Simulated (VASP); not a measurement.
Sn2P3:

```
Sn P
1.0
     3.50524    0.00000    0.00000
    -1.75262    3.03562    0.00000
     0.00000    0.00000   11.72363
Sn P
2 3
Direct
  0.33333 0.66667 0.15509
  0.66667 0.33333 0.84491
  0.00000 0.00000 0.00000
  0.33333 0.66667 0.55055
  0.66667 0.33333 0.44945
```

- Program: VASP 6.6.1
- Task: relaxation of cell and atoms
- Functional: PBE
- Potentials or basis: VASP PAW PBE potentials, release 64 (Sn_d, P)
- Cutoff: 600 eV
- k mesh: 12 × 12 × 4
- Occupations: gaussian, width 0.1 eV
- Spin: no spin polarisation

At the start: pressure -0.1 GPa; volume 24.95 Å³/atom.

Task: Where does the relaxation end?

Result: Over 14 steps the energy falls by 4.5 meV/atom and the volume is 24.82 Å³/atom (-0.5 %); space group P-3m1 (No. 164, to 0.1 Å) before and after.

Step by step:
| step | energy change (eV) | largest force (eV/Å) | pressure (GPa) | volume (Å³) |
| --- | --- | --- | --- | --- |
| 1 | 0.0000 | 0.0902 | -0.07 | 124.75 |
| 2 | -0.0054 | 0.0513 | -0.07 | 124.54 |
| 3 | -0.0076 | 0.1253 | -0.06 | 124.36 |
| 4 | -0.0094 | 0.2771 | -0.05 | 123.97 |
| 5 | -0.0145 | 0.1022 | 0.16 | 123.74 |
| 6 | -0.0173 | 0.1875 | 0.51 | 123.35 |
| 7 | -0.0191 | 0.2174 | 0.42 | 123.54 |
| 8 | -0.0199 | 0.2527 | 0.33 | 123.74 |
| 9 | -0.0217 | 0.1457 | 0.13 | 124.00 |
| 10 | -0.0224 | 0.0250 | -0.12 | 124.33 |
| 11 | -0.0224 | 0.0228 | -0.08 | 124.30 |
| 12 | -0.0224 | 0.0239 | -0.11 | 124.31 |
| 13 | -0.0225 | 0.0151 | -0.07 | 124.22 |
| 14 | -0.0225 | 0.0047 | -0.01 | 124.09 |

Final structure:
```cif
data_structure
_symmetry_space_group_name_H-M 'P 1'
_symmetry_Int_Tables_number 1
_cell_length_a 3.4188
_cell_length_b 3.4188
_cell_length_c 12.2591
_cell_angle_alpha 90.000
_cell_angle_beta 90.000
_cell_angle_gamma 120.000
_cell_volume 124.09
loop_
_atom_site_label
_atom_site_type_symbol
_atom_site_fract_x
_atom_site_fract_y
_atom_site_fract_z
_atom_site_occupancy
Sn1 Sn 0.33333 0.66667 0.15815 1
Sn2 Sn 0.66667 0.33333 0.84185 1
P1 P 0.00000 0.00000 0.00000 1
P2 P 0.33333 0.66667 0.54919 1
P3 P 0.66667 0.33333 0.45081 1
```

Caveat: an odd number of electrons without spin polarisation forces a metal; a magnetic or distorted state may lie lower.

The PBE cell relaxation behind this (5 atoms in its input) needed 14 min of wall time on one MPI rank of Intel Xeon 6975P-C (Granite Rapids). The command was `mpirun -np 1 vasp_std > vasp.out`. The host was shared, so the time is rough.
